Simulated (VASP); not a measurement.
# Os (P6_3/mmc) in VASP: notebook

Runs on Os. Level: PBEsol. Tasks: single point, relaxation of cell and atoms.

All numbers are computed with VASP 6.6.1; they aren't measurements. Logs are shortened: lines on timing, memory, paths and dates and some standing lists are left out, and cuts for length are marked.

## Step 1: The cell of the first run

The structure is hexagonal, space group P6_3/mmc (No. 194). Conventional cell: a = 2.727 Å, b = 2.727 Å, c = 4.313 Å, α = 90.00°, β = 90.00°, γ = 120.00°. Os (site symmetry -6m2) has 12 Os at 2.67 to 2.73 Å within 3.5 Å.

## Step 2: Single point, PBEsol

INCAR reads:

```
SYSTEM = Os
ALGO     = Normal         ! electronic algorithm
EDIFF    = 1E-7           ! SCF threshold, eV
ENCUT    = 520            ! plane-wave cutoff, eV
GGA      = PS             ! functional
ISIF     = 2              ! what is computed and relaxed
ISMEAR   = -1             ! smearing method
LASPH    = .True.         ! aspherical terms in the spheres
LCHARG   = .False.        ! write CHGCAR
LREAL    = .False.        ! projectors in reciprocal space
LWAVE    = .False.        ! write WAVECAR
NBANDS   = 15             ! bands
NELM     = 60             ! most SCF steps
PREC     = Accurate       ! precision mode
SIGMA    = 0.05           ! smearing width, eV
```

KPOINTS reads:

```
k-points
0
Gamma
  18 18 10
  0 0 0
```

POSCAR reads:

```
Os
1.0
    2.7273763702      0.0000000000      0.0000000000
   -1.3636881851      2.3619772222      0.0000000000
    0.0000000000      0.0000000000      4.3125432939
Os
2
Direct
    0.3333333333      0.6666666667      0.2500000000
    0.6666666667      0.3333333333      0.7500000000
```

Potentials or basis: VASP PAW PBE potentials, release 64 (Os).

Run with:

```console
> cat potpaw_PBE.64/Os/POTCAR > POTCAR
> mpirun -np 1 vasp_std > vasp.out
```

OUTCAR:

```text
SYSTEM = Os
   EDIFF = 1E-7
   ENCUT = 520
   GGA = PS
   ISIF = 2
   ISMEAR = -1
   LASPH = .True.
   LREAL = .False.
   NELM = 60
   PREC = Accurate

 ion  position               nearest neighbor table
   1  0.333  0.667  0.250-   2 2.67   2 2.67   2 2.67   2 2.67   2 2.67   2 2.67
   2  0.667  0.333  0.750-   1 2.67   1 2.67   1 2.67   1 2.67   1 2.67   1 2.67

  LATTYP: Found a hexagonal cell.
 ALAT       =     2.7273763702
 C/A-ratio  =     1.5812057848

  Lattice vectors:

 A1 = (   2.7273763702,   0.0000000000,   0.0000000000)
 A2 = (  -1.3636881851,   2.3619772222,   0.0000000000)
 A3 = (   0.0000000000,   0.0000000000,   4.3125432939)

Analysis of symmetry for initial positions (statically):
=====================================================================
 Subroutine PRICEL returns:
 Original cell was already a primitive cell.

 Routine SETGRP: Setting up the symmetry group for a
 hexagonal supercell.

 Subroutine GETGRP returns: Found 24 space group operations
 (whereof 12 operations were pure point group operations)
 out of a pool of 24 trial point group operations.

The static configuration has the point symmetry D_3d.
 The point group associated with its full space group is D_6h.

Analysis of symmetry for dynamics (positions and initial velocities):
=====================================================================
 Subroutine PRICEL returns:
 Original cell was already a primitive cell.

 Routine SETGRP: Setting up the symmetry group for a
 hexagonal supercell.

 Subroutine GETGRP returns: Found 24 space group operations
 (whereof 12 operations were pure point group operations)
 out of a pool of 24 trial point group operations.

The dynamic configuration has the point symmetry D_3d.
 The point group associated with its full space group is D_6h.

 Subroutine INISYM returns: Found 24 space group operations
 (whereof 12 operations are pure point group operations),
 and found     1 'primitive' translations

----------------------------------------------------------------------------------------

                                     Primitive cell

  volume of cell :      27.7814

  direct lattice vectors                    reciprocal lattice vectors
     2.727376370  0.000000000  0.000000000     0.366652733  0.211687054  0.000000000
    -1.363688185  2.361977222  0.000000000     0.000000000  0.423374108  0.000000000
     0.000000000  0.000000000  4.312543294     0.000000000  0.000000000  0.231881730

  length of vectors
     2.727376370  2.727376370  4.312543294     0.423374108  0.423374108  0.231881730

  position of ions in fractional coordinates (direct lattice)
     0.333333333  0.666666667  0.250000000
     0.666666667  0.333333333  0.750000000

  ion indices of the primitive-cell ions
   primitive index   ion index
                 1           1
                 2           2

----------------------------------------------------------------------------------------

 KPOINTS: k-points

Automatic generation of k-mesh.
 Grid dimensions read from file:
 generate k-points for:   18   18   10

 Generating k-lattice:

  Cartesian coordinates                     Fractional coordinates (reciprocal lattice)
     0.020369596  0.011760392  0.000000000     0.055555556 -0.000000000  0.000000000
     0.000000000  0.023520784  0.000000000     0.000000000  0.055555556  0.000000000
     0.000000000  0.000000000  0.023188173     0.000000000  0.000000000  0.100000000

  Length of vectors
     0.023520784  0.023520784  0.023188173

  Shift w.r.t. Gamma in fractional coordinates (k-lattice)
     0.000000000  0.000000000  0.000000000

 Subroutine IBZKPT returns following result:
 ===========================================

 Found    222 irreducible k-points:

 Following reciprocal coordinates:
            Coordinates               Weight
  0.000000  0.000000  0.000000      1.000000
  0.055556 -0.000000  0.000000      6.000000
  0.111111 -0.000000  0.000000      6.000000
  0.166667 -0.000000  0.000000      6.000000
  0.222222 -0.000000  0.000000      6.000000
  0.277778 -0.000000  0.000000      6.000000
[... 16 lines left out ...]
  0.333333  0.111111  0.000000     12.000000
  0.388889  0.111111  0.000000     12.000000
 [... further k-points ...]
   k-points           NKPTS =    222   k-points in BZ     NKDIM =    222   number of bands    NBANDS=     15
   number of dos      NEDOS =    301   number of ions     NIONS =      2
   total plane-waves  NPLWV =  12800
   dimension x,y,z NGX =    20 NGY =   20 NGZ =   32
   dimension x,y,z NGXF=    40 NGYF=   40 NGZF=   64
   ions per type =               2
   NGX,Y,Z   is equivalent  to a cutoff of  12.19, 12.19, 12.34 a.u.
   NGXF,Y,Z  is equivalent  to a cutoff of  24.38, 24.38, 24.67 a.u.
 SYSTEM =  Os
   PREC   = accura    normal or accurate (medium, high low for compatibility)
   ISTART =      0    job   : 0-new  1-cont  2-samecut
   ICHARG =      2    charge: 1-file 2-atom 10-const
   ISPIN  =      1    spin polarized calculation?
   LNONCOLLINEAR =      F non collinear calculations
   LSORBIT =      F    spin-orbit coupling
   LASPH  =      T    aspherical Exc in radial PAW
   ENCUT  =  520.0 eV  38.22 Ry    6.18 a.u.   5.07  5.07  8.02*2*pi/ulx,y,z
   NELM   =     60;   NELMIN=  2; NELMDL= -5     # of ELM steps
   EDIFF  = 0.1E-06   stopping-criterion for ELM
   LREAL  =      F    real-space projection
   EDIFFG = 0.1E-05   stopping-criterion for IOM
   NSW    =      0    number of steps for IOM
   IBRION =     -1    ionic relax: 0-MD 1-quasi-New 2-CG
   NFREE  =      0    steps in history (QN), initial steepest desc. (CG)
   ISIF   =      2    stress and relaxation
   ISYM   =      2    0-nonsym 1-usesym 2-fastsym
   POTIM  = 0.5000    time-step for ionic-motion
   TEBEG  =    0.0;   TEEND  =   0.0 temperature during run
   PSTRESS=    0.0 pullay stress
   NELECT =      16.0000    total number of electrons
   NUPDOWN=      -1.0000    fix difference up-down
   EMIN   =  10.00;   EMAX   =-10.00  energy-range for DOS
   EFERMI =   0.00;   METHOD = LEGACY
   ISMEAR =    -1;   SIGMA  =   0.05  broadening in eV -4-tet -1-fermi 0-gaus
   EFERMI_NEDOS =   21; number of points for ismear=-14 and -15
   IALGO  =     38    algorithm
   IMIX   =      4    mixing-type and parameters
     AMIX     =   0.40;   BMIX     =  1.00
     AMIX_MAG =   1.60;   BMIX_MAG =  1.00
  volume/ion in A,a.u.               =      13.89        93.74
  Fermi-wavevector in a.u.,A,eV,Ry     =   1.362062  2.573923 25.241688  1.855212
  Thomas-Fermi vector in A             =   2.488584
   LORBIT       =      0    0 simple, 1 ext, 2 COOP (PROOUT), +10 PAW based schemes
   GGA     = PS    functional components
   LHFCALC =     F    Hartree Fock is set to
   AEXX    =    0.0000 exact exchange contribution
   IVDW    =     0    specifies the selected vdW correction
   LEPSILON=     F    determine dielectric tensor
   LRPA    =     F    only Hartree local field effects (RPA)
 non-spin polarized calculation
  energy-cutoff  :      520.00
  volume of cell :       27.78
 maximum number of plane-waves:       768
   NGX = 11   NGY = 11   NGZ = 17

 number of electron      15.9999998 magnetization

 Free energy of the ion-electron system (eV)
  ---------------------------------------------------
  ext. energy  EPLUGINS =         0.00000000
  ---------------------------------------------------
  free energy    TOTEN  =       -24.48793995 eV

  energy without entropy =      -24.47634534  energy(sigma->0) =      -24.48214265

 E-fermi :   9.4138     XC(G=0): -14.1940

 val. band max:        9.4025400096   @ k =   0.2222   0.0556   0.3000
 cond. band min:       9.4208477493   @ k =   0.4444   0.1111   0.4000
 fundamental gap:      0.0183077397
 Fermi energy:         9.4137873795

 k-point     1 :       0.0000    0.0000    0.0000
  band No.  band energies     occupation
      1      -1.6454      2.00000
      2       1.5197      2.00000
      3       6.3123      2.00000
      4       6.3123      2.00000
      5       6.5624      2.00000
      6       7.1657      2.00000
      7       7.1657      2.00000
      8       7.8404      2.00000
      9       7.8404      2.00000
     10       9.4009      1.12858
     11      11.1251      0.00000
     12      11.1251      0.00000
     13      18.5297      0.00000
     14      23.4509      0.00000
     15      26.1803      0.00000

 k-point     2 :       0.0556   -0.0000    0.0000
  band No.  band energies     occupation
      1      -1.5187      2.00000
      2       1.6332      2.00000
      3       6.0200      2.00000
      4       6.4242      2.00000
      5       6.8194      2.00000
      6       7.0879      2.00000
      7       7.2702      2.00000
      8       7.6861      2.00000
      9       7.7483      2.00000
     10       8.8012      1.99999
     11      11.1896      0.00000
     12      11.9108      0.00000
     13      18.5213      0.00000
     14      23.7165      0.00000
     15      26.3480      0.00000

 k-point     3 :       0.1111   -0.0000    0.0000
  band No.  band energies     occupation
      1      -1.1490      2.00000
      2       1.9514      2.00000
      3       5.5928      2.00000
      4       6.7557      2.00000
      5       6.8483      2.00000
      6       7.0630      2.00000
      7       7.2193      2.00000
      8       7.5045      2.00000
      9       7.5791      2.00000
     10       8.1673      2.00000
     11      11.3533      0.00000
     12      13.2709      0.00000
     13      18.4755      0.00000
     14      24.4404      0.00000
     15      26.7873      0.00000
[... 343 lines left out ...]
 k-point    23 :       0.3333    0.1111    0.0000
  band No.  band energies     occupation
      1       2.3650      2.00000
      2       2.7443      2.00000
      3       3.2322      2.00000
      4       5.3867      2.00000
      5       5.8082      2.00000
      6       6.9266      2.00000
      7       7.1273      2.00000
      8      10.1842      0.00000
      9      11.0043      0.00000
     10      11.9211      0.00000
     11      12.3484      0.00000
     12      17.9630      0.00000
     13      18.5577      0.00000
     14      20.8658      0.00000
     15      21.0171      0.00000

 k-point    24 :       0.3889    0.1111    0.0000
  band No.  band energies     occupation
      1       2.5116      2.00000
      2       2.6292      2.00000
      3       2.9627      2.00000
      4       5.7547      2.00000
      5       5.8477      2.00000
      6       6.7498      2.00000
      7       7.4555      2.00000
      8      11.0188      0.00000
      9      11.4621      0.00000
     10      11.9509      0.00000
     11      13.3723      0.00000
     12      16.4106      0.00000
     13      18.8723      0.00000
     14      19.9551      0.00000
     15      21.7394      0.00000

 [... further k-points ...]

------------------------ aborting loop because EDIFF is reached ----------------------------------------

  FORCE on cell =-STRESS in cart. coord.  units (eV):
  Direction    XX          YY          ZZ          XY          YZ          ZX
  --------------------------------------------------------------------------------------
  -------------------------------------------------------------------------------------
  Total        0.0952502      0.0952502      0.0825234      0.0000000     -0.0000000      0.0000000
  in kB        5.4931615      5.4931615      4.7591938      0.0000000     -0.0000000      0.0000000
  external PRESSURE =       5.2485056 kB  Pullay stress =       0.0000000 kB

 VOLUME and BASIS-vectors are now :
 -----------------------------------------------------------------------------
  energy-cutoff  :      520.00
  volume of cell :       27.78
      direct lattice vectors                 reciprocal lattice vectors
     2.727376370  0.000000000  0.000000000     0.366652733  0.211687054  0.000000000
    -1.363688185  2.361977222  0.000000000     0.000000000  0.423374108  0.000000000
     0.000000000  0.000000000  4.312543294     0.000000000  0.000000000  0.231881730

 POSITION                                       TOTAL-FORCE (eV/Angst)
 -----------------------------------------------------------------------------------
     -0.00000      1.57465      1.07814        -0.000000     -0.000000      0.000000
      1.36369      0.78733      3.23441         0.000000      0.000000      0.000000
 -----------------------------------------------------------------------------------
    total drift:                               -0.000000      0.000000     -0.000000

  FREE ENERGIE OF THE ION-ELECTRON SYSTEM (eV)
  ---------------------------------------------------
  free  energy   TOTEN  =       -24.4879399490 eV

  energy  without entropy=      -24.4763453435  energy(sigma->0) =      -24.48214265
```

Run time: 32 s. Hardware: 1 thread of AMD EPYC 9R45 (Zen 5), shared host; peak memory 0.17 GiB.

Results:

```yaml
Free_energy: -24.4879 eV
Pressure: 0.5 GPa
Band_gap_on_the_k_mesh: zero (bands 8 and 9 overlap by 4.00 eV)
```

Caveat: the PAW data sets were made with another functional, which shifts forces and pressure a little; spin-orbit coupling is left out, which moves the levels of the heavy elements.

(Part 1 of 2 ends here.)
